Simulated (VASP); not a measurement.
# ZnSe in VASP: a series of runs, part 2 of 2

VASP 6.6.1. Earlier steps stand in the parts before.

## (3) Single point, PBE+D3(BJ)

Input file INCAR:

```
PREC = Accurate
ENCUT = 400
EDIFF = 1E-6
ISMEAR = 0
SIGMA = 0.02
LREAL = False
LASPH = True
NELM = 120
ALGO = Normal
ISIF = 2
LWAVE = False
LCHARG = False
LDIPOL = True
IDIPOL = 3
DIPOL = 0.5 0.5 0.500
GGA = PE
IVDW = 12
NBANDS = 16
GGA_COMPAT = False
NELMDL = -8
```

Input file KPOINTS:

```
regular mesh
0
Gamma
  9 9 1
```

Input file POSCAR:

```
ZnSe
1.0
    4.2030000000      0.0000000000      0.0000000000
   -2.1015000000      3.6399047721      0.0000000000
    0.0000000000      0.0000000000     28.0000000000
Zn Se
1 1
Direct
    0.3333333333      0.6666666667      0.5101964286
    0.6666666667      0.3333333333      0.4898035714
```

Potentials or basis: VASP PAW PBE potentials, release 64 (Zn, Se).

The run is started by

```console
$ cat potpaw_PBE.64/Zn/POTCAR potpaw_PBE.64/Se/POTCAR > POTCAR
$ mpirun -np 1 vasp_std > vasp.out
```

It took 2.7 min on 1 thread of Intel Xeon 8259CL, shared host; peak memory 0.4 GiB.

The run converged. Its results:

- Free energy: -5.6557 eV
- Largest force: 0.579 eV/Å
- Band gap on the k mesh: 1.63 eV
- Dispersion energy per atom: -0.124 eV

Forces in eV/Å, atoms in the order of the input:
```
Zn   0.000  0.000 -0.579
Se   0.000  0.000  0.579
```

Levels at points of the mesh, in eV from the valence-band top:
```
           k point  band 7  band 8  band 9  band 10  band 11  band 12
(0.00, 0.00, 0.00)   -1.55    0.00    0.00     1.63     4.35     5.37
```

## (4) Single point, PBE+D3(BJ)

Input file INCAR:

```
SYSTEM = ZnSe
PREC     = Accurate       ! precision mode
ENCUT    = 400            ! plane-wave cutoff, eV
EDIFF    = 1E-6           ! SCF threshold, eV
ISMEAR   = 0              ! smearing method
SIGMA    = 0.02           ! smearing width, eV
LREAL    = .FALSE.        ! projectors in reciprocal space
LASPH    = .TRUE.         ! aspherical terms in the spheres
NELM     = 120            ! most SCF steps
ALGO     = Normal         ! electronic algorithm
ISIF     = 2              ! what is computed and relaxed
LWAVE    = .FALSE.        ! write WAVECAR
LCHARG   = .FALSE.        ! write CHGCAR
LDIPOL   = .TRUE.       
IDIPOL   = 3            
DIPOL    = 0.5 0.5 0.500
GGA      = PE             ! functional
IVDW     = 12             ! dispersion correction
NBANDS   = 16             ! bands
GGA_COMPAT= .FALSE.      
NELMDL   = -8
```

Input file KPOINTS:

```
Automatic mesh
0
G
  9 9 1
  0 0 0
```

Input file POSCAR:

```
ZnSe
1.0
    4.2030000000      0.0000000000      0.0000000000
   -2.1015000000      3.6399047721      0.0000000000
    0.0000000000      0.0000000000     28.0000000000
Zn Se
1 1
Direct
    0.3333333333      0.6666666667      0.5153035714
    0.6666666667      0.3333333333      0.4846964286
```

The run is started by

```console
$ cat potpaw_PBE.64/Zn/POTCAR potpaw_PBE.64/Se/POTCAR > POTCAR
$ mpirun -np 1 vasp_std > vasp.out
```

It took 2.3 min on 1 thread of Intel Xeon 8259CL, shared host; peak memory 0.4 GiB.

Results (log left out):

- Free energy: -5.3827 eV
- Largest force: 1.363 eV/Å
- Band gap on the k mesh: 1.57 eV
- Dispersion energy per atom: -0.123 eV

Forces on the atoms (eV/Å):
```
Zn   0.000  0.000 -1.363
Se   0.000  0.000  1.363
```

Levels at points of the mesh, in eV from the valence-band top:
```
           k point  band 7  band 8  band 9  band 10  band 11  band 12
(0.00, 0.00, 0.00)   -2.08    0.00    0.00     1.57     3.65     4.72
```

## (5) Single point, PBE+D3(BJ)

Input file INCAR:

```
SYSTEM = ZnSe
ALGO     = Normal         ! electronic algorithm
DIPOL    = 0.5 0.5 0.500
EDIFF    = 1E-6           ! SCF threshold, eV
ENCUT    = 400            ! plane-wave cutoff, eV
GGA      = PE             ! functional
GGA_COMPAT= .False.      
IDIPOL   = 3            
ISIF     = 2              ! what is computed and relaxed
ISMEAR   = 0              ! smearing method
IVDW     = 12             ! dispersion correction
LASPH    = .True.         ! aspherical terms in the spheres
LCHARG   = .True.         ! write CHGCAR
LDIPOL   = .True.       
LELF     = .True.         ! ELF
LREAL    = .False.        ! projectors in reciprocal space
LVACPOTAV= .True.       
LVHAR    = .True.       
LWAVE    = .False.        ! write WAVECAR
NBANDS   = 16             ! bands
NELM     = 120            ! most SCF steps
NELMDL   = -8           
PREC     = Accurate       ! precision mode
SIGMA    = 0.02           ! smearing width, eV
```

Input file KPOINTS:

```
k-points
0
Gamma
  9 9 1
  0 0 0
```

Input file POSCAR:

```
ZnSe
1.0
    4.2030000000      0.0000000000      0.0000000000
   -2.1015000000      3.6399047721      0.0000000000
    0.0000000000      0.0000000000     28.0000000000
Zn Se
1 1
Direct
    0.3333333333      0.6666666667      0.5025535714
    0.6666666667      0.3333333333      0.4974464286
```

Potentials or basis: VASP PAW PBE potentials, release 64 (Zn, Se).

The run is started by

```console
$ cat potpaw_PBE.64/Zn/POTCAR potpaw_PBE.64/Se/POTCAR > POTCAR
$ mpirun -np 1 vasp_std > vasp.out
```

OUTCAR:

```text
SYSTEM = ZnSe
   EDIFF = 1E-6
   ENCUT = 400
   GGA = PE
   ISIF = 2
   ISMEAR = 0
   IVDW = 12
   LASPH = .True.
   LREAL = .False.
   NELM = 120
   NELMDL = -8
   PREC = Accurate
 IVDW          = 12

 ion  position               nearest neighbor table
   1  0.333  0.667  0.503-   2 2.43   2 2.43   2 2.43
   2  0.667  0.333  0.497-   1 2.43   1 2.43   1 2.43

  LATTYP: Found a hexagonal cell.
 ALAT       =     4.2030000000
 C/A-ratio  =     6.6619081608

  Lattice vectors:

 A1 = (   4.2030000000,   0.0000000000,   0.0000000000)
[... 405 lines left out ...]

 Edisp (eV)   -0.25029

 E8    (eV) :    -0.1117

  FORCE on cell =-STRESS in cart. coord.  units (eV):
  Direction    XX          YY          ZZ          XY          YZ          ZX
  --------------------------------------------------------------------------------------
  -------------------------------------------------------------------------------------
  Total      -1.92501    -1.92501    -0.07506    -0.00000     0.00000     0.00000
  in kB      -7.20007    -7.20007    -0.28074    -0.00000     0.00000     0.00000
  external pressure =       -4.89 kB  Pullay stress =        0.00 kB

 VOLUME and BASIS-vectors are now :
 -----------------------------------------------------------------------------
  energy-cutoff  :      400.00
  volume of cell :      428.36
      direct lattice vectors                 reciprocal lattice vectors
     4.203000000  0.000000000  0.000000000     0.237925291  0.137366231  0.000000000
    -2.101500000  3.639904772  0.000000000     0.000000000  0.274732462  0.000000000
     0.000000000  0.000000000 28.000000000     0.000000000  0.000000000  0.035714286

 POSITION                                       TOTAL-FORCE (eV/Angst)
 -----------------------------------------------------------------------------------
     -0.00000      2.42660     14.07150        -0.000000      0.000000     -0.033736
      2.10150      1.21330     13.92850         0.000000     -0.000000      0.033736
 -----------------------------------------------------------------------------------
    total drift:                                0.000006     -0.000003      0.000355

  FREE ENERGIE OF THE ION-ELECTRON SYSTEM (eV)
  ---------------------------------------------------
  free  energy   TOTEN  =        -5.7565310032 eV

  energy  without entropy=       -5.7565310032  energy(sigma->0) =       -5.75653100

 vacuum level on the upper side and lower side of the slab         0.610         0.901
```

OSZICAR:

```text
N       E                     dE             d eps       ncg     rms          rms(c)
DAV:   1     0.745484009562E+02    0.74548E+02   -0.51643E+03   432   0.608E+02
DAV:   2     0.248224954097E+01   -0.72066E+02   -0.69066E+02   520   0.157E+02
DAV:   3    -0.576917206845E+01   -0.82514E+01   -0.81964E+01   448   0.470E+01
[... 15 lines left out ...]
DAV:  19    -0.550623678792E+01   -0.13719E-04   -0.80298E-07   424   0.320E-03    0.522E-04
DAV:  20    -0.550623994349E+01   -0.31556E-05   -0.55932E-08   392   0.104E-03    0.437E-04
DAV:  21    -0.550624327729E+01   -0.33338E-05   -0.51711E-08   352   0.115E-03    0.181E-04
DAV:  22    -0.550624444113E+01   -0.11638E-05   -0.13257E-08   360   0.569E-04    0.138E-04
DAV:  23    -0.550624523764E+01   -0.79652E-06   -0.15896E-08   336   0.370E-04
   1 F= -.57565310E+01 E0= -.57565310E+01  d E =-.720308E-27
```

Run time: 2.7 min. Hardware: 1 thread of Intel Xeon 8259CL, shared host; peak memory 0.4 GiB.

What came out:

```yaml
Free_energy: -5.7565 eV
Largest_force: 0.034 eV/Å
Band_gap_on_the_k_mesh: 1.32 eV (least direct gap 1.50 eV)
Dispersion_energy_per_atom: -0.125 eV
```

Forces in eV/Å, atoms in the order of the input:
```
Zn   0.000  0.000 -0.034
Se   0.000  0.000  0.034
```

## (6) Summary

```csv
cell,gap on the mesh (eV),largest force (eV/Å)
"as given, atomic positions A",1.44,0.12
"as given, atomic positions B",1.63,0.58
"as given, atomic positions C",1.57,1.36
"as given, atomic positions D",1.32,0.03
```

Alike in all rows: task single point; level PBE+D3(BJ); potentials or basis VASP PAW PBE potentials, release 64 (Zn, Se); no spin polarisation; k mesh 9 × 9 × 1; cutoff (eV) 400; smearing gaussian 0.02 eV.

Total energies depend on the potentials used, so only differences within one code and one set of settings carry meaning.
